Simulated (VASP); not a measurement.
# H10CO6 in VASP: further runs

The runs below take H10CO6 through single point, with LDA.

All numbers are computed with VASP 6.6.1; they aren't measurements. Logs are shortened: lines on timing, memory, paths and dates and some standing lists are left out, and cuts for length are marked.

## (1) The cell of the first run

The cell holds a disordered packing, 17 atoms: a = 5.677 Å, b = 5.677 Å, c = 5.677 Å, α = 90.00°, β = 90.00°, γ = 90.00°.

## (2) Single point, LDA

INCAR reads:

```
SYSTEM = H10CO6
ALGO = Normal ; EDIFF = 1E-6
ENCUT = 1000 ; GGA = CA
GGA_COMPAT = .FALSE. ; ISIF = 2
ISMEAR = -1 ; LASPH = .TRUE.
LCHARG = .FALSE. ; LREAL = Auto
LWAVE = .FALSE. ; NBANDS = 39
NELM = 120 ; PREC = Accurate
SIGMA = 0.05
```

KPOINTS reads:

```
k-points
0
G
  1 1 1
  0 0 0
```

POSCAR reads:

```
H10CO6
1.0
    5.6774110000      0.0000000000      0.0000000000
    0.0000000000      5.6774110000      0.0000000000
    0.0000000000      0.0000000000      5.6774110000
O H C
6 10 1
Direct
    1.0295890151      0.3290232115      0.4113846963
    0.3724056617      0.2075417827      0.1636133090
    0.5189337182      0.4665506866      0.8278949683
    0.1268888231      0.6791475903      0.6932737475
    0.8092597136      0.6698828040      0.1896110745
    1.0360356155      0.9469985527      0.0341705048
    1.0494396125      0.4233619867      0.5542491111
    1.2627058355      0.3054737450      0.2724657419
    0.4440580398      0.3317181018      0.0401063090
    0.2424344477      0.1066683388      0.1031456063
    0.6748850841      0.5308933949      0.8437296507
    0.4070165081      0.5739764128      0.7588670258
    0.0729910165      0.7919807109      0.8231568932
    0.1628559215      0.7835613804      0.5585820720
    0.9254394301      0.4317284762      0.3109339803
    0.9075263355      0.9525996973      0.3740085049
    0.9163507803      0.8639149077      0.1948071049
```

Potentials or basis: VASP PAW LDA potentials, release 64 (O_h, H_h, C_h).

Run with:

```sh
$ cat potpaw_LDA.64/O_h/POTCAR potpaw_LDA.64/H_h/POTCAR potpaw_LDA.64/C_h/POTCAR > POTCAR
$ mpirun -np 1 vasp_gam > vasp.out
```

OUTCAR:

```text
SYSTEM = H10CO6
   EDIFF = 1E-6
   ENCUT = 1000
   GGA = CA
   ISIF = 2
   ISMEAR = -1
   LASPH = .TRUE.
   LREAL = Auto
   NELM = 120
   PREC = Accurate

 ion  position               nearest neighbor table
   1  0.030  0.329  0.411-   7 0.98  15 1.01
   2  0.372  0.208  0.164-  10 1.00   8 1.04   9 1.07
   3  0.519  0.467  0.828-  11 0.96  12 0.96
   4  0.127  0.679  0.693-  14 0.99  13 1.02
   5  0.809  0.670  0.190-  17 1.26
   6  0.036  0.947  0.034-  17 1.23
   7  0.049  0.423  0.554-   1 0.98
   8  0.263  0.305  0.272-   2 1.04
   9  0.444  0.332  0.040-   2 1.07
  10  0.242  0.107  0.103-   2 1.00
  11  0.675  0.531  0.844-   3 0.96
  12  0.407  0.574  0.759-   3 0.96
  13  0.073  0.792  0.823-   4 1.02
  14  0.163  0.784  0.559-   4 0.99
  15  0.925  0.432  0.311-   1 1.01
  16  0.908  0.953  0.374-  17 1.14
  17  0.916  0.864  0.195-  16 1.14   6 1.23   5 1.26

  LATTYP: Found a simple cubic cell.
 ALAT       =     5.6774110000

  Lattice vectors:

 A1 = (   5.6774110000,   0.0000000000,   0.0000000000)
 A2 = (   0.0000000000,   5.6774110000,   0.0000000000)
 A3 = (   0.0000000000,   0.0000000000,   5.6774110000)

Analysis of symmetry for initial positions (statically):
=====================================================================
 Subroutine PRICEL returns:
 Original cell was already a primitive cell.

 Routine SETGRP: Setting up the symmetry group for a
 simple cubic supercell.

 Subroutine GETGRP returns: Found  1 space group operations
 (whereof  1 operations were pure point group operations)
 out of a pool of 48 trial point group operations.

The static configuration has the point symmetry C_1 .

Analysis of symmetry for dynamics (positions and initial velocities):
=====================================================================
 Subroutine PRICEL returns:
 Original cell was already a primitive cell.

 Routine SETGRP: Setting up the symmetry group for a
 simple cubic supercell.

 Subroutine GETGRP returns: Found  1 space group operations
 (whereof  1 operations were pure point group operations)
 out of a pool of 48 trial point group operations.

The dynamic configuration has the point symmetry C_1 .

 Subroutine INISYM returns: Found  1 space group operations
 (whereof  1 operations are pure point group operations),
 and found     1 'primitive' translations

----------------------------------------------------------------------------------------

                                     Primitive cell

  volume of cell :     183.0000

  direct lattice vectors                    reciprocal lattice vectors
     5.677411000  0.000000000  0.000000000     0.176136623  0.000000000  0.000000000
     0.000000000  5.677411000  0.000000000     0.000000000  0.176136623  0.000000000
     0.000000000  0.000000000  5.677411000     0.000000000  0.000000000  0.176136623

  length of vectors
     5.677411000  5.677411000  5.677411000     0.176136623  0.176136623  0.176136623

  position of ions in fractional coordinates (direct lattice)
     0.029589015  0.329023212  0.411384696
     0.372405662  0.207541783  0.163613309
     0.518933718  0.466550687  0.827894968
     0.126888823  0.679147590  0.693273748
     0.809259714  0.669882804  0.189611075
     0.036035615  0.946998553  0.034170505
     0.049439613  0.423361987  0.554249111
     0.262705836  0.305473745  0.272465742
     0.444058040  0.331718102  0.040106309
     0.242434448  0.106668339  0.103145606
     0.674885084  0.530893395  0.843729651
     0.407016508  0.573976413  0.758867026
     0.072991016  0.791980711  0.823156893
     0.162855921  0.783561380  0.558582072
     0.925439430  0.431728476  0.310933980
     0.907526336  0.952599697  0.374008505
     0.916350780  0.863914908  0.194807105

  ion indices of the primitive-cell ions
   primitive index   ion index
                 1           1
                 2           2
                 3           3
                 4           4
                 5           5
                 6           6
                 7           7
                 8           8
                 9           9
                10          10
                11          11
                12          12
                13          13
                14          14
                15          15
                16          16
                17          17

----------------------------------------------------------------------------------------

 KPOINTS: k-points

Automatic generation of k-mesh.
 Grid dimensions read from file:
 generate k-points for:    1    1    1

 Generating k-lattice:

  Cartesian coordinates                     Fractional coordinates (reciprocal lattice)
     0.176136623  0.000000000  0.000000000     1.000000000  0.000000000  0.000000000
     0.000000000  0.176136623  0.000000000     0.000000000  1.000000000  0.000000000
     0.000000000  0.000000000  0.176136623     0.000000000  0.000000000  1.000000000

  Length of vectors
     0.176136623  0.176136623  0.176136623

  Shift w.r.t. Gamma in fractional coordinates (k-lattice)
     0.000000000  0.000000000  0.000000000

 Subroutine IBZKPT returns following result:
 ===========================================

 Found      1 irreducible k-points:

 Following reciprocal coordinates:
            Coordinates               Weight
  0.000000  0.000000  0.000000      1.000000
   k-points           NKPTS =      1   k-points in BZ     NKDIM =      1   number of bands    NBANDS=     39
   number of dos      NEDOS =    301   number of ions     NIONS =     17
   total plane-waves  NPLWV = 216000
   dimension x,y,z NGX =    60 NGY =   60 NGZ =   60
   dimension x,y,z NGXF=   120 NGYF=  120 NGZF=  120
   ions per type =               6  10   1
   NGX,Y,Z   is equivalent  to a cutoff of  17.57, 17.57, 17.57 a.u.
   NGXF,Y,Z  is equivalent  to a cutoff of  35.14, 35.14, 35.14 a.u.
 SYSTEM =  H10CO6
   PREC   = accura    normal or accurate (medium, high low for compatibility)
   ISTART =      0    job   : 0-new  1-cont  2-samecut
   ICHARG =      2    charge: 1-file 2-atom 10-const
   ISPIN  =      1    spin polarized calculation?
   LNONCOLLINEAR =      F non collinear calculations
   LSORBIT =      F    spin-orbit coupling
   LASPH  =      T    aspherical Exc in radial PAW
   ENCUT  = 1000.0 eV  73.50 Ry    8.57 a.u.  14.64 14.64 14.64*2*pi/ulx,y,z
   NELM   =    120;   NELMIN=  2; NELMDL= -5     # of ELM steps
   EDIFF  = 0.1E-05   stopping-criterion for ELM
   LREAL  =      T    real-space projection
   EDIFFG = 0.1E-04   stopping-criterion for IOM
   NSW    =      0    number of steps for IOM
   IBRION =     -1    ionic relax: 0-MD 1-quasi-New 2-CG
   NFREE  =      0    steps in history (QN), initial steepest desc. (CG)
   ISIF   =      2    stress and relaxation
   ISYM   =      2    0-nonsym 1-usesym 2-fastsym
   POTIM  = 0.5000    time-step for ionic-motion
   TEBEG  =    0.0;   TEEND  =   0.0 temperature during run
   PSTRESS=    0.0 pullay stress
   NELECT =      50.0000    total number of electrons
   NUPDOWN=      -1.0000    fix difference up-down
   EMIN   =  10.00;   EMAX   =-10.00  energy-range for DOS
   EFERMI =   0.00;   METHOD = LEGACY
   ISMEAR =    -1;   SIGMA  =   0.05  broadening in eV -4-tet -1-fermi 0-gaus
   EFERMI_NEDOS =   21; number of points for ismear=-14 and -15
   IALGO  =     38    algorithm
   IMIX   =      4    mixing-type and parameters
     AMIX     =   0.40;   BMIX     =  1.00
     AMIX_MAG =   1.60;   BMIX_MAG =  1.00
  volume/ion in A,a.u.               =      10.76        72.64
  Fermi-wavevector in a.u.,A,eV,Ry     =   1.062302  2.007459 15.353966  1.128485
  Thomas-Fermi vector in A             =   2.197748
   LORBIT       =      0    0 simple, 1 ext, 2 COOP (PROOUT), +10 PAW based schemes
   GGA     = CA    functional components
   LHFCALC =     F    Hartree Fock is set to
   AEXX    =    0.0000 exact exchange contribution
   IVDW    =     0    specifies the selected vdW correction
   LEPSILON=     F    determine dielectric tensor
   LRPA    =     F    only Hartree local field effects (RPA)
 non-spin polarized calculation
  energy-cutoff  :     1000.00
  volume of cell :      183.00
 maximum number of plane-waves:      6603
 NGX is ok and might be reduce to    60

 number of electron      49.9999998 magnetization

 Free energy of the ion-electron system (eV)
  ---------------------------------------------------
  ext. energy  EPLUGINS =         0.00000000
  ---------------------------------------------------
  free energy    TOTEN  =       -95.24365888 eV

  energy without entropy =      -95.24365888  energy(sigma->0) =      -95.24365888

 E-fermi :  -1.4576     XC(G=0):  -7.2872

 val. band max:       -2.7449050187   @ k =   0.0000   0.0000   0.0000
 cond. band min:       1.8352923667   @ k =   0.0000   0.0000   0.0000
 fundamental gap:      4.5801973854
 Fermi energy:        -1.4575806712

 k-point     1 :       0.0000    0.0000    0.0000
  band No.  band energies     occupation
      1     -23.7134      2.00000
      2     -23.0004      2.00000
      3     -21.8707      2.00000
      4     -21.5269      2.00000
      5     -21.2857      2.00000
      6     -20.7400      2.00000
      7     -11.3323      2.00000
      8     -11.0378      2.00000
      9     -10.3050      2.00000
     10      -9.9940      2.00000
     11      -9.5524      2.00000
     12      -9.3005      2.00000
     13      -8.3647      2.00000
     14      -7.7381      2.00000
     15      -7.4447      2.00000
     16      -6.8952      2.00000
     17      -6.4263      2.00000
     18      -5.7721      2.00000
     19      -5.4271      2.00000
     20      -4.4248      2.00000
     21      -4.1464      2.00000
     22      -4.0565      2.00000
     23      -3.8061      2.00000
     24      -3.6180      2.00000
     25      -2.7449      2.00000
     26       1.8353      0.00000
     27       2.3613      0.00000
     28       5.0168      0.00000
     29       5.2983      0.00000
     30       5.6256      0.00000
     31       6.1518      0.00000
     32       6.4466      0.00000
     33       7.0878      0.00000
     34       7.4374      0.00000
     35       8.2802      0.00000
     36       8.3482      0.00000
     37       8.6346      0.00000
 [bands above 37 left out]

------------------------ aborting loop because EDIFF is reached ----------------------------------------

  FORCE on cell =-STRESS in cart. coord.  units (eV):
  Direction    XX          YY          ZZ          XY          YZ          ZX
  --------------------------------------------------------------------------------------
  -------------------------------------------------------------------------------------
  Total        1.0987578      0.9295523      1.4596055      0.1948625      1.8784334      0.7018864
  in kB        9.6197007      8.1382943     12.7789474      1.7060350     16.4458142      6.1450643
  external PRESSURE =      10.1789808 kB  Pullay stress =       0.0000000 kB

 VOLUME and BASIS-vectors are now :
 -----------------------------------------------------------------------------
  energy-cutoff  :     1000.00
  volume of cell :      183.00
      direct lattice vectors                 reciprocal lattice vectors
     5.677411000  0.000000000  0.000000000     0.176136623  0.000000000  0.000000000
     0.000000000  5.677411000  0.000000000     0.000000000  0.176136623  0.000000000
     0.000000000  0.000000000  5.677411000     0.000000000  0.000000000  0.176136623

 POSITION                                       TOTAL-FORCE (eV/Angst)
 -----------------------------------------------------------------------------------
      0.16799      1.86800      2.33560         0.170290     -0.337127     -0.761304
      2.11430      1.17830      0.92890         1.181059      1.727387      0.475533
      2.94620      2.64880      4.70030         0.329994     -1.889306      0.863752
      0.72040      3.85580      3.93600         0.468086      0.454299     -0.604641
      4.59450      3.80320      1.07650         0.133097      0.520630     -0.524378
      0.20459      5.37650      0.19400         1.010247      1.241485     -1.175976
      0.28069      2.40360      3.14670         0.112127      0.563542      0.550647
      1.49149      1.73430      1.54690        -0.342606     -0.144699      0.717909
      2.52110      1.88330      0.22770        -0.243911     -0.475198     -0.592616
      1.37640      0.60560      0.58560        -0.812286     -1.013752     -1.111798
      3.83160      3.01410      4.79020         0.628477      0.593991      0.330588
      2.31080      3.25870      4.30840        -1.145607      0.961951     -0.358328
      0.41440      4.49640      4.67340         0.034238     -0.107672      0.291152
      0.92460      4.44860      3.17130        -0.262861     -0.281264      0.255760
      5.25410      2.45110      1.76530        -0.005693      0.138981      0.137796
      5.15240      5.40830      2.12340         0.208152      0.532190     -0.398524
      5.20250      4.90480      1.10600        -1.462801     -2.485437      1.904427
 -----------------------------------------------------------------------------------
    total drift:                                0.000810      0.001894     -0.002326

  FREE ENERGIE OF THE ION-ELECTRON SYSTEM (eV)
  ---------------------------------------------------
  free  energy   TOTEN  =       -95.2436588817 eV

  energy  without entropy=      -95.2436588817  energy(sigma->0) =      -95.24365888
```

It took 24 s on 1 thread of AMD EPYC 7R13 (Zen 3), shared host; peak memory 0.31 GiB.

What came out:

| Property | Result |
| --- | --- |
| Free energy | -95.2437 eV |
| Pressure | 1.0 GPa |
| Largest force | 3.456 eV/Å |

Forces on the atoms (eV/Å):
```
O    0.170 -0.337 -0.761
O    1.181  1.727  0.476
O    0.330 -1.889  0.864
O    0.468  0.454 -0.605
O    0.133  0.521 -0.524
O    1.010  1.241 -1.176
H    0.112  0.564  0.551
H   -0.343 -0.145  0.718
H   -0.244 -0.475 -0.593
H   -0.812 -1.014 -1.112
H    0.628  0.594  0.331
H   -1.146  0.962 -0.358
H    0.034 -0.108  0.291
H   -0.263 -0.281  0.256
H   -0.006  0.139  0.138
H    0.208  0.532 -0.399
C   -1.463 -2.485  1.904
```

Levels at points of the mesh, in eV from the Fermi level:
```tsv
k point	band 22	band 23	band 24	band 25	band 26	band 27	band 28	band 29
(0.00, 0.00, 0.00)	-2.60	-2.35	-2.16	-1.29	3.29	3.82	6.47	6.76
```

Caveat: the k points lie up to 1.11 Å⁻¹ apart, too coarse for converged energies, forces and pressures; the atoms stand as in a frame of molecular dynamics.

## (3) Single point, LDA

INCAR reads:

```
SYSTEM = H10CO6
ALGO = Normal ; EDIFF = 1E-6
ENCUT = 1000 ; GGA = CA
GGA_COMPAT = .False. ; ISIF = 2
ISMEAR = -1 ; LASPH = .True.
LCHARG = .True. ; LELF = .True.
LREAL = Auto ; LVHAR = .True.
LWAVE = .False. ; NBANDS = 39
NELM = 120 ; PREC = Accurate
SIGMA = 0.05
```

KPOINTS reads:

```
k-points
0
Gamma
  1 1 1
  0 0 0
```

POSCAR reads:

```
H10CO6
1.0
    5.6774110000      0.0000000000      0.0000000000
    0.0000000000      5.6774110000      0.0000000000
    0.0000000000      0.0000000000      5.6774110000
O H C
6 10 1
Direct
    1.0355776603      0.3593539379      0.4042863904
    0.3661704252      0.2403736492      0.1521644285
    0.4756569500      0.4234676686      0.7490033750
    0.1034978796      0.6690725755      0.6996675069
    0.7913994601      0.7065192215      0.2197832780
    1.1211624453      0.8897541503      0.0856200124
    1.0399634622      0.4624467033      0.5582121851
    1.2391035280      0.3270857086      0.2626901593
    0.4037227532      0.3427970954      0.0095994459
    0.2727651741      0.0735898810      0.0938808200
    0.6294594490      0.4981143694      0.8037994783
    0.3621897375      0.5572786610      0.7308436891
    0.0943387752      0.7516630380      0.8649893411
    0.0720574924      0.7940238958      0.5752269829
    0.9212297648      0.4530057803      0.3067243150
    0.9367826286      1.0283208314      0.3432022096
    0.9308468244      0.8732853760      0.2148866799
```

Potentials or basis: VASP PAW LDA potentials, release 64 (O_h, H_h, C_h).

Run with:

```sh
$ cat potpaw_LDA.64/O_h/POTCAR potpaw_LDA.64/H_h/POTCAR potpaw_LDA.64/C_h/POTCAR > POTCAR
$ mpirun -np 1 vasp_gam > vasp.out
```

Wall time 32 s (1 thread of AMD EPYC 7R43 (Zen 3), shared host); peak memory 0.32 GiB.

It converged, with:

```yaml
Free_energy: -95.0877 eV
Pressure: -2.1 GPa
Largest_force: 2.322 eV/Å
```

Forces in eV/Å, atoms in the order of the input:
```
O   -0.482  0.465  0.424
O   -0.468 -0.490 -0.278
O    1.792  0.825  1.224
O   -0.440  1.639 -0.441
O    0.405  0.865 -0.350
O   -1.249 -0.842 -0.619
H    0.347 -0.650 -0.831
H    0.114 -0.513  0.097
H    0.143 -0.390 -0.455
H    0.093  1.047  0.850
H   -1.370 -0.651 -0.666
H   -0.068 -0.080 -0.348
H    0.128 -0.004 -0.050
H    0.291 -0.879  1.073
H    0.036 -0.089  0.040
H   -0.747 -0.095  0.072
C    1.474 -0.155  0.258
```

Stress tensor (GPa, compression positive):
```
-3.12 -2.05 -0.46
-2.05 -1.95  0.47
-0.46  0.47 -1.18
```

Levels at points of the mesh, in eV from the Fermi level:
```
           k point  band 23  band 24  band 25  band 26  band 27  band 28
(0.00, 0.00, 0.00)    -1.82    -1.79    -1.28     3.62     3.88     7.09
```

Caveat: the k points lie up to 1.11 Å⁻¹ apart, too coarse for converged energies, forces and pressures; the atoms stand as in a frame of molecular dynamics.
